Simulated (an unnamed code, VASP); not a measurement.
# One calculation of TiAl3, two programs

Contents of INCAR:

```
ALGO = Fast
EDIFF = 1E-7
ENCUT = 520
GGA = PE
ISIF = 2
ISMEAR = 0
LASPH = True
LCHARG = False
LREAL = False
LWAVE = False
NBANDS = 18
NELM = 80
PREC = Accurate
SIGMA = 0.15
```

The input KPOINTS:

```
k-points
0
Gamma
  18 18 18
```

File POSCAR:

```
TiAl3
1.0
   -1.9226734292      1.9226734292      4.3114047966
    1.9226734292     -1.9226734292      4.3114047966
    1.9226734292      1.9226734292     -4.3114047966
Ti Al
1 3
Direct
    0.0000000000      0.0000000000      0.0000000000
    0.4768057038      0.4768057038      0.0000000000
    0.7500000000      0.2500000000      0.5000000000
    0.2500000000      0.7500000000      0.5000000000
```

Input for the unnamed code:

```yaml
crystal:
  lattice:
    - [-1.9226734292, 1.9226734292, 4.3114047966]
    - [1.9226734292, -1.9226734292, 4.3114047966]
    - [1.9226734292, 1.9226734292, -4.3114047966]
  atoms:
    - { symbol: Ti, position: [0.0, 0.0, 0.0] }
    - { symbol: Al, position: [0.4768057038, 0.4768057038, 0.0] }
    - { symbol: Al, position: [0.75, 0.25, 0.5] }
    - { symbol: Al, position: [0.25, 0.75, 0.5] }
basis:
  ecutwfc: 420
kpoints:
  mp_grid: { grid: [18, 18, 18] }
hamiltonian:
  xc: pbe
scf:
  occupations: { method: gaussian, width: 0.15 }
output:
  forces: true
  stress: true
  eigenvalues: true
```

Alike in both runs: task single point; functional PBE; k mesh 18 × 18 × 18; occupations gaussian, width 0.15 eV; no spin polarisation.

```csv
,VASP,unnamed code
version,VASP 6.6.1,unnamed code
potentials or method,"VASP PAW PBE potentials, release 64 (Ti_sv, Al)","scalar-relativistic, plane waves, PAW"
plane-wave cutoff (eV),520,420
valence electrons in the cell,21,21
```

The unnamed code gave:

| Quantity | Value |
| --- | --- |
| gap on the k mesh at the Fermi level (eV) | none |
| pressure (GPa) | 0.6 |
| traceless stress, the component that is largest in VASP (GPa) | 0.08 |
| rms of the force components (eV/Å) | 0.291 |

Problem. Estimate VASP's values.

Solution. gap on the k mesh at the Fermi level (eV): none; pressure (GPa): 0.6; traceless stress, the component that is largest in VASP (GPa): 0.03; rms of the force components (eV/Å): 0.291.

Atom by atom the forces differ by 0.001 eV/Å (rms over components). A gap of «none» marks a metal or a gap that the smearing closes. With one functional, cell and mesh, what is left measures potentials, basis and numerics.

How long it took:

- unnamed code: 91 s of wall time on 1 thread of an Intel Xeon at 2.5 GHz (Skylake/Cascade Lake), started by `dft run input.yaml --threads 1 --pin off --max-ram 2560MiB --backend cpu --events-out ev --progress --plain --runs-dir out`.

Each run was timed once on a host shared with other jobs, which can slow it. A time includes anything else that the run computed. The unnamed code was a development build. These times show the scale of the cost.
